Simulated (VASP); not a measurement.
A run of VASP 6.6.1:

INCAR

```
SYSTEM = CaC2
PREC = Accurate
ENCUT = 520
EDIFF = 1E-6
ISMEAR = 0
SIGMA = 0.05
LREAL = .FALSE.
LASPH = .TRUE.
NELM = 100
ALGO = Normal
ISIF = 2
LWAVE = .FALSE.
LCHARG = .FALSE.
GGA = PS
NBANDS = 16
```

The input KPOINTS:

```
regular mesh
0
G
  10 10 10
  0 0 0
```

The input POSCAR:

```
CaC2
1.0
   -1.8375836694      1.8375836694      3.2021112425
    1.8375836694     -1.8375836694      3.2021112425
    1.8375836694      1.8375836694     -3.2021112425
Ca C
1 2
Direct
    0.0000000000      0.0000000000      0.0000000000
    0.5978927200      0.5978927200      0.0000000000
    0.4021072800      0.4021072800      0.0000000000
```

Potentials or basis: VASP PAW PBE potentials, release 64 (Ca_sv, C).

Command:

```bash
$ cat potpaw_PBE.64/Ca_sv/POTCAR potpaw_PBE.64/C/POTCAR > POTCAR
$ mpirun -np 1 vasp_std > vasp.out
```

Hardware: 1 thread of Intel Xeon 8481C, with other jobs on the host.

**Question.** Estimate the wall time of this run.

**Answer.** Run time: 54 s on 1 thread of Intel Xeon 8481C, on a shared host, peak memory 0.22 GiB. Counts: scf iterations 14, k points 102.
